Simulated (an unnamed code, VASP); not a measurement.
## AgCl in VASP and in the unnamed code

POSCAR

```
AgCl
1.0
    0.0000000000      2.8056186827      2.8056186827
    2.8056186827      0.0000000000      2.8056186827
    2.8056186827      2.8056186827      0.0000000000
Ag Cl
1 1
Direct
    0.0000000000      0.0000000000      0.0000000000
    0.5000000000      0.5000000000      0.5000000000
```

File INCAR.step1:

```
ALGO     = Normal         # electronic algorithm
EDIFF    = 1E-5           # SCF threshold, eV
ENCUT    = 520            # plane-wave cutoff, eV
GGA      = PE             # functional
ISIF     = 2              # what is computed and relaxed
ISMEAR   = 0              # smearing method
LASPH    = T              # aspherical terms in the spheres
LREAL    = F              # projectors in reciprocal space
LWAVE    = T              # write WAVECAR
NBANDS   = 16             # bands
NELM     = 60             # most SCF steps
PREC     = Accurate       # precision mode
SIGMA    = 0.01           # smearing width, eV
```

File INCAR.step2:

```
ALGO     = Normal         # electronic algorithm
EDIFF    = 1E-7           # SCF threshold, eV
ENCUT    = 520            # plane-wave cutoff, eV
GGA      = PE             # functional
HFSCREEN = 0.2079         # screening, 1/A
ISIF     = 2              # what is computed and relaxed
ISMEAR   = 0              # smearing method
ISTART   = 1            
LASPH    = T              # aspherical terms in the spheres
LCHARG   = T              # write CHGCAR
LELF     = T              # ELF
LHFCALC  = T              # exact exchange
LREAL    = F              # projectors in reciprocal space
LVHAR    = T            
LWAVE    = F              # write WAVECAR
NBANDS   = 16             # bands
NELM     = 60             # most SCF steps
PREC     = Accurate       # precision mode
PRECFOCK = Normal       
SIGMA    = 0.01           # smearing width, eV
```

The input KPOINTS:

```
k-points
0
Gamma
  6 6 6
```

Input for the unnamed code:

```yaml
crystal:
  lattice:
    - [0.0, 2.8056186827, 2.8056186827]
    - [2.8056186827, 0.0, 2.8056186827]
    - [2.8056186827, 2.8056186827, 0.0]
  atoms:
    - { symbol: Ag, position: [0.0, 0.0, 0.0] }
    - { symbol: Cl, position: [0.5, 0.5, 0.5] }
kpoints:
  mp_grid: { grid: [6, 6, 6] }
  band_path:
    path:
      - [0.0, 0.0, 0.0]
      - [0.5, 0.0, 0.5]
      - [0.625, 0.25, 0.625]
      - [0.375, 0.375, 0.75]
      - [0.5, 0.5, 0.5]
      - [0.5, 0.25, 0.75]
      - [0.0375, 0.0375, 0.075]
      - [0.0, 0.0, 0.5]
    npoints: 1
hamiltonian:
  xc: hse06
scf:
  occupations: { method: fixed }
  n_extra_bands: 4
output:
  forces: true
  stress: true
  eigenvalues: true
```

Change from the starting cell: hydrostatic strain +1.2%.

Alike in both runs: task single point; functional HSE06; k mesh 6 × 6 × 6; no spin polarisation.

|  | VASP | unnamed code |
| --- | --- | --- |
| version | VASP 6.6.1 | unnamed code |
| potentials or method | VASP PAW PBE potentials, release 64 (Ag, Cl) | plane waves, PAW |
| plane-wave cutoff (eV) | 520 | 420 |
| occupations | gaussian, width 0.01 eV | fixed |
| valence electrons in the cell | 18 | 26 |

```csv
,VASP,unnamed code,unnamed code less VASP
gap on the k mesh at the Fermi level (eV),2.41,2.43,+0.020
pressure (GPa),-0.3,-0.2,+0.13
```

VASP's potentials hold 18 valence electrons a cell and the unnamed code's 26, so a difference there can come from the potentials and not from the codes. The unnamed code's warnings: stress exchange threshold loose, stress scf threshold loose.

Run times:

|  | VASP | unnamed code |
| --- | --- | --- |
| wall time | not given | 29 s |
| run on | 1 core | 4 threads |
| processor | Intel Xeon 8259CL | Arm Neoverse V1 |
| launch command | `mpirun -np 1 vasp_std > vasp.out` | `dft run input.yaml --threads 4 --pin off --max-ram 4608MiB --backend cpu --events-out ev --progress --plain --runs-dir out` |

Each time is that of a single run on a host shared with other jobs, which can slow it. A run may also have computed things that aren't shown. The unnamed code was a development build. These times show the scale of the cost.
